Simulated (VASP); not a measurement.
# Mo (Im-3m) in VASP: single point with PBE+D3(BJ)

Aim: the single point of Mo with PBE+D3(BJ).

All numbers are computed with VASP 6.6.1; they aren't measurements. Logs are shortened: lines on timing, memory, paths and dates and some standing lists are left out, and cuts for length are marked.

## Step 1: The cell of the first run

It takes space group Im-3m (No. 229, cubic). The conventional cell has a = 3.130 Å, b = 3.130 Å, c = 3.130 Å, α = 90.00°, β = 90.00°, γ = 90.00°. Mo (site symmetry m-3m) has 14 Mo at 2.71 to 3.13 Å within 3.6 Å.

## Step 2: Single point, PBE+D3(BJ)

INCAR reads:

```
PREC     = Accurate       # precision mode
ENCUT    = 500            # plane-wave cutoff, eV
EDIFF    = 1E-6           # SCF threshold, eV
ISMEAR   = 0              # smearing method
SIGMA    = 0.1            # smearing width, eV
LREAL    = False          # projectors in reciprocal space
LASPH    = True           # aspherical terms in the spheres
NELM     = 120            # most SCF steps
ALGO     = Normal         # electronic algorithm
ISIF     = 2              # what is computed and relaxed
LWAVE    = False          # write WAVECAR
LCHARG   = True           # write CHGCAR
GGA      = PE             # functional
IVDW     = 12             # dispersion correction
LELF     = True           # ELF
LVHAR    = True         
NBANDS   = 13             # bands
GGA_COMPAT= False
```

KPOINTS reads:

```
regular mesh
0
Gamma
  18 18 18
```

POSCAR reads:

```
Mo
1.0
   -1.5651315716      1.5651315716      1.5651315716
    1.5651315716     -1.5651315716      1.5651315716
    1.5651315716      1.5651315716     -1.5651315716
Mo
1
Direct
    0.0000000000      0.0000000000      0.0000000000
```

Potentials or basis: VASP PAW PBE potentials, release 64 (Mo_sv).

Launch:

```console
$ cat potpaw_PBE.64/Mo_sv/POTCAR > POTCAR
$ mpirun -np 1 vasp_std > vasp.out
```

OUTCAR:

```text
PREC = Accurate
   ENCUT = 500
   EDIFF = 1E-6
   ISMEAR = 0
   LREAL = False
   LASPH = True
   NELM = 120
   ISIF = 2
   GGA = PE
   IVDW = 12
 IVDW          = 12

 ion  position               nearest neighbor table
   1  0.000  0.000  0.000-

  LATTYP: Found a body centered cubic cell.
 ALAT       =     3.1302631432

  Lattice vectors:

 A1 = (  -1.5651315716,   1.5651315716,   1.5651315716)
 A2 = (   1.5651315716,  -1.5651315716,   1.5651315716)
 A3 = (   1.5651315716,   1.5651315716,  -1.5651315716)

Analysis of symmetry for initial positions (statically):
=====================================================================
 Subroutine PRICEL returns:
 Original cell was already a primitive cell.

 Routine SETGRP: Setting up the symmetry group for a
 body centered cubic supercell.

 Subroutine GETGRP returns: Found 48 space group operations
 (whereof 48 operations were pure point group operations)
 out of a pool of 48 trial point group operations.

The static configuration has the point symmetry O_h .

Analysis of symmetry for dynamics (positions and initial velocities):
=====================================================================
 Subroutine PRICEL returns:
 Original cell was already a primitive cell.

 Routine SETGRP: Setting up the symmetry group for a
 body centered cubic supercell.

 Subroutine GETGRP returns: Found 48 space group operations
 (whereof 48 operations were pure point group operations)
 out of a pool of 48 trial point group operations.

The dynamic configuration has the point symmetry O_h .

 Subroutine INISYM returns: Found 48 space group operations
 (whereof 48 operations are pure point group operations),
 and found     1 'primitive' translations

----------------------------------------------------------------------------------------

                                     Primitive cell

  volume of cell :      15.3360

  direct lattice vectors                    reciprocal lattice vectors
    -1.565131572  1.565131572  1.565131572     0.000000000  0.319461960  0.319461960
     1.565131572 -1.565131572  1.565131572     0.319461960  0.000000000  0.319461960
     1.565131572  1.565131572 -1.565131572     0.319461960  0.319461960  0.000000000

  length of vectors
     2.710887403  2.710887403  2.710887403     0.451787437  0.451787437  0.451787437

  position of ions in fractional coordinates (direct lattice)
     0.000000000  0.000000000  0.000000000

  ion indices of the primitive-cell ions
   primitive index   ion index
                 1           1

----------------------------------------------------------------------------------------

 KPOINTS: regular mesh

Automatic generation of k-mesh.
 Grid dimensions read from file:
 generate k-points for:   18   18   18

 Generating k-lattice:

  Cartesian coordinates                     Fractional coordinates (reciprocal lattice)
     0.000000000  0.017747887  0.017747887     0.055555556  0.000000000  0.000000000
     0.017747887  0.000000000  0.017747887     0.000000000  0.055555556  0.000000000
     0.017747887  0.017747887  0.000000000     0.000000000  0.000000000  0.055555556

  Length of vectors
     0.025099302  0.025099302  0.025099302

  Shift w.r.t. Gamma in fractional coordinates (k-lattice)
     0.000000000  0.000000000  0.000000000

 Subroutine IBZKPT returns following result:
 ===========================================

 Found    195 irreducible k-points:

 Following reciprocal coordinates:
            Coordinates               Weight
  0.000000  0.000000  0.000000      1.000000
  0.055556  0.000000  0.000000     12.000000
  0.111111  0.000000  0.000000     12.000000
  0.166667  0.000000  0.000000     12.000000
  0.222222  0.000000  0.000000     12.000000
  0.277778  0.000000  0.000000     12.000000
[... 16 lines left out ...]
  0.333333  0.111111  0.000000     48.000000
  0.388889  0.111111  0.000000     48.000000
 [... further k-points ...]
   k-points           NKPTS =    195   k-points in BZ     NKDIM =    195   number of bands    NBANDS=     13
   number of dos      NEDOS =    301   number of ions     NIONS =      1
   total plane-waves  NPLWV =   8000
   dimension x,y,z NGX =    20 NGY =   20 NGZ =   20
   dimension x,y,z NGXF=    40 NGYF=   40 NGZF=   40
   ions per type =               1
   NGX,Y,Z   is equivalent  to a cutoff of  12.27, 12.27, 12.27 a.u.
   NGXF,Y,Z  is equivalent  to a cutoff of  24.53, 24.53, 24.53 a.u.
 SYSTEM =  unknown system
   PREC   = accura    normal or accurate (medium, high low for compatibility)
   ISTART =      0    job   : 0-new  1-cont  2-samecut
   ICHARG =      2    charge: 1-file 2-atom 10-const
   ISPIN  =      1    spin polarized calculation?
   LNONCOLLINEAR =      F non collinear calculations
   LSORBIT =      F    spin-orbit coupling
   LASPH  =      T    aspherical Exc in radial PAW
   ENCUT  =  500.0 eV  36.75 Ry    6.06 a.u.   4.94  4.94  4.94*2*pi/ulx,y,z
   NELM   =    120;   NELMIN=  2; NELMDL= -5     # of ELM steps
   EDIFF  = 0.1E-05   stopping-criterion for ELM
   LREAL  =      F    real-space projection
   EDIFFG = 0.1E-04   stopping-criterion for IOM
   NSW    =      0    number of steps for IOM
   IBRION =     -1    ionic relax: 0-MD 1-quasi-New 2-CG
   NFREE  =      0    steps in history (QN), initial steepest desc. (CG)
   ISIF   =      2    stress and relaxation
   ISYM   =      2    0-nonsym 1-usesym 2-fastsym
   POTIM  = 0.5000    time-step for ionic-motion
   TEBEG  =    0.0;   TEEND  =   0.0 temperature during run
   PSTRESS=    0.0 pullay stress
   NELECT =      14.0000    total number of electrons
   NUPDOWN=      -1.0000    fix difference up-down
   EMIN   =  10.00;   EMAX   =-10.00  energy-range for DOS
   EFERMI =   0.00;   METHOD = LEGACY
   ISMEAR =     0;   SIGMA  =   0.10  broadening in eV -4-tet -1-fermi 0-gaus
   EFERMI_NEDOS =   21; number of points for ismear=-14 and -15
   IALGO  =     38    algorithm
   IMIX   =      4    mixing-type and parameters
     AMIX     =   0.40;   BMIX     =  1.00
     AMIX_MAG =   1.60;   BMIX_MAG =  1.00
  volume/ion in A,a.u.               =      15.34       103.49
  Fermi-wavevector in a.u.,A,eV,Ry     =   1.588108  3.001089 34.315071  2.522087
  Thomas-Fermi vector in A             =   2.687162
   LORBIT       =      0    0 simple, 1 ext, 2 COOP (PROOUT), +10 PAW based schemes
   GGA     = PE    functional components
   LHFCALC =     F    Hartree Fock is set to
   AEXX    =    0.0000 exact exchange contribution
   IVDW    =    12    specifies the selected vdW correction
   LEPSILON=     F    determine dielectric tensor
   LRPA    =     F    only Hartree local field effects (RPA)
 non-spin polarized calculation
 Gauss-broadening in eV      SIGMA  =   0.10
  energy-cutoff  :      500.00
  volume of cell :       15.34
 maximum number of plane-waves:       402
   NGX =  9   NGY =  9   NGZ =  9

 number of electron      13.9999998 magnetization

 Free energy of the ion-electron system (eV)
  ---------------------------------------------------
  ext. energy  EPLUGINS =         0.00000000
  ---------------------------------------------------
  free energy    TOTEN  =       -10.92241093 eV

  energy without entropy =      -10.92010216  energy(sigma->0) =      -10.92125654

 E-fermi :  12.9285     XC(G=0): -13.4987

 val. band max:       12.9227770450   @ k =  -0.3889   0.4444   0.2778
 cond. band min:      12.9431000944   @ k =   0.3889   0.1111   0.0000
 fundamental gap:      0.0203230494
 Fermi energy:        12.9284628270

 k-point     1 :       0.0000    0.0000    0.0000
  band No.  band energies     occupation
      1     -48.3809      2.00000
      2     -21.6016      2.00000
      3     -21.6016      2.00000
      4     -21.6016      2.00000
      5       5.6058      2.00000
      6      11.5020      2.00000
      7      11.5020      2.00000
      8      11.5020      2.00000
      9      14.5995      0.00000
     10      14.5995      0.00000
     11      27.7638      0.00000
     12      27.7638      0.00000
     13      27.7638      0.00000

 k-point     2 :       0.0556    0.0000    0.0000
  band No.  band energies     occupation
      1     -48.3724      2.00000
      2     -21.6498      2.00000
      3     -21.6164      2.00000
      4     -21.6020      2.00000
      5       5.7461      2.00000
      6      11.4220      2.00000
      7      11.4892      2.00000
      8      11.6337      2.00000
      9      14.4789      0.00000
     10      14.6012      0.00000
     11      27.8716      0.00000
     12      28.0002      0.00000
     13      28.0501      0.00000

 k-point     3 :       0.1111    0.0000    0.0000
  band No.  band energies     occupation
      1     -48.3481      2.00000
      2     -21.7872      2.00000
      3     -21.6588      2.00000
      4     -21.6031      2.00000
      5       6.1457      2.00000
      6      11.1998      2.00000
      7      11.4329      2.00000
      8      12.0232      2.00000
      9      14.2141      0.00000
     10      14.6118      0.00000
     11      28.1315      0.00000
     12      28.6893      0.00000
     13      28.7655      0.00000
[... 305 lines left out ...]
 k-point    23 :       0.3333    0.1111    0.0000
  band No.  band energies     occupation
      1     -48.1188      2.00000
      2     -22.8931      2.00000
      3     -22.0667      2.00000
      4     -21.6771      2.00000
      5       8.0347      2.00000
      6       9.7036      2.00000
      7      12.3010      2.00000
      8      14.3820      0.00000
      9      15.4208      0.00000
     10      17.5417      0.00000
     11      25.7624      0.00000
     12      26.5376      0.00000
     13      31.1049      0.00000

 k-point    24 :       0.3889    0.1111    0.0000
  band No.  band energies     occupation
      1     -48.0949      2.00000
      2     -22.9962      2.00000
      3     -22.1159      2.00000
      4     -21.6792      2.00000
      5       7.8884      2.00000
      6       9.5737      2.00000
      7      12.9431      0.83601
      8      14.5078      0.00000
      9      15.6830      0.00000
     10      18.4396      0.00000
     11      24.8784      0.00000
     12      25.7873      0.00000
     13      30.1692      0.00000

 [... further k-points ...]

------------------------ aborting loop because EDIFF is reached ----------------------------------------

 Edisp (eV)   -0.72824

 E8    (eV) :    -0.3433

  FORCE on cell =-STRESS in cart. coord.  units (eV):
  Direction    XX          YY          ZZ          XY          YZ          ZX
  --------------------------------------------------------------------------------------
  -------------------------------------------------------------------------------------
  Total       0.05722     0.05722     0.05722    -0.00000     0.00000     0.00000
  in kB       5.97832     5.97832     5.97832    -0.00000     0.00000     0.00000
  external pressure =        5.98 kB  Pullay stress =        0.00 kB

 VOLUME and BASIS-vectors are now :
 -----------------------------------------------------------------------------
  energy-cutoff  :      500.00
  volume of cell :       15.34
      direct lattice vectors                 reciprocal lattice vectors
    -1.565131572  1.565131572  1.565131572     0.000000000  0.319461960  0.319461960
     1.565131572 -1.565131572  1.565131572     0.319461960  0.000000000  0.319461960
     1.565131572  1.565131572 -1.565131572     0.319461960  0.319461960  0.000000000

 POSITION                                       TOTAL-FORCE (eV/Angst)
 -----------------------------------------------------------------------------------
      0.00000      0.00000      0.00000        -0.000000     -0.000000     -0.000000
 -----------------------------------------------------------------------------------
    total drift:                                0.000000     -0.000000      0.000000

  FREE ENERGIE OF THE ION-ELECTRON SYSTEM (eV)
  ---------------------------------------------------
  free  energy   TOTEN  =       -11.6506473989 eV

  energy  without entropy=      -11.6483386253  energy(sigma->0) =      -11.64949301
```

Run time: 21 s. Hardware: 1 thread of Intel Xeon (Emerald Rapids), shared host; peak memory 0.16 GiB.

What came out:

```
Free energy                : -11.6506 eV
Pressure                   : 0.6 GPa
Band gap on the k mesh     : zero (bands 7 and 8 overlap by 5.49 eV)
Dispersion energy per atom : -0.728 eV
```

Levels at points of the mesh, in eV from the Fermi level:
```csv
k point,band 3,band 4,band 5,band 6,band 7,band 8,band 9,band 10,band 11,band 12
"(0.00, 0.00, 0.00)",-34.53,-34.53,-7.32,-1.43,-1.43,-1.43,1.67,1.67,14.84,14.84
"(0.50, 0.00, 0.00)",-35.00,-34.54,-5.47,-3.52,1.68,1.71,2.36,4.85,11.92,11.97
"(0.50, 0.50, 0.50)",-35.55,-35.55,-5.61,-5.61,4.07,4.07,4.07,9.19,9.19,9.19
```

The gap in the log of VASP goes by the Fermi energy; the results here count the filled bands.